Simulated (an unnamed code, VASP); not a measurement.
HfTi3O8 in VASP and in the unnamed code

```xyz
12
Lattice="3.4481 0.0000 0.0000 0.0000 3.4481 0.0000 0.0000 0.0000 10.5873" Properties=species:S:1:pos:R:3 pbc="T T T"
Hf    1.7240    1.7240    5.2936
Ti    1.7240    1.7240    0.0000
Ti    0.0000    0.0000    7.9821
Ti    0.0000    0.0000    2.6052
O     0.0000    1.7240    0.8377
O     0.0000    1.7240    6.2856
O     1.7240    0.0000    1.7605
O     1.7240    0.0000    7.1245
O     1.7240    0.0000    9.7496
O     1.7240    0.0000    4.3017
O     0.0000    1.7240    8.8268
O     0.0000    1.7240    3.4628
```

Alike in both runs: functional PBE; k mesh 8 × 8 × 4; occupations gaussian, width 0.02 eV; no spin polarisation.

The unnamed code relaxed the structure, and its values are those at the end. VASP's run is a single point on that final structure, the one shown.

```csv
,VASP,unnamed code
version,VASP 6.6.1,unnamed code
potentials or method,"VASP PAW PBE potentials, release 64 (Hf_pv, Ti_sv, O)","scalar-relativistic, plane waves, PAW"
plane-wave cutoff (eV),600,420
valence electrons in the cell,94,110
```

```csv
,VASP,unnamed code,unnamed code less VASP
gap on the k mesh at the Fermi level (eV),2.40,2.42,+0.015
least direct gap on the mesh (eV),2.40,2.42,+0.015
pressure (GPa),-0.5,0.0,+0.49
rms of the force components (eV/Å),0.047,0.002,-0.0443
```

VASP's potentials hold 94 valence electrons a cell and the unnamed code's 110, so a difference there can come from the potentials and not from the codes.

Neither program's run includes spin-orbit coupling.

How long it took:

|  | VASP | unnamed code |
| --- | --- | --- |
| wall time | not given | 40 s |
| run on | 1 core | 4 threads |
| processor | virtual AMD Turin | Intel Xeon at 2.5 GHz (Skylake/Cascade Lake) |
| launch command | `mpirun -np 1 vasp_std > vasp.out` | `dft run input.yaml --threads 4 --pin off --max-ram 8192MiB --backend cpu --events-out ev --progress --plain --runs-dir out` |

Each run was timed once on a shared host, so it is rough. The unnamed code's time covers its whole relaxation, of 2 steps. The unnamed code was a development build. These times show the scale of the cost.
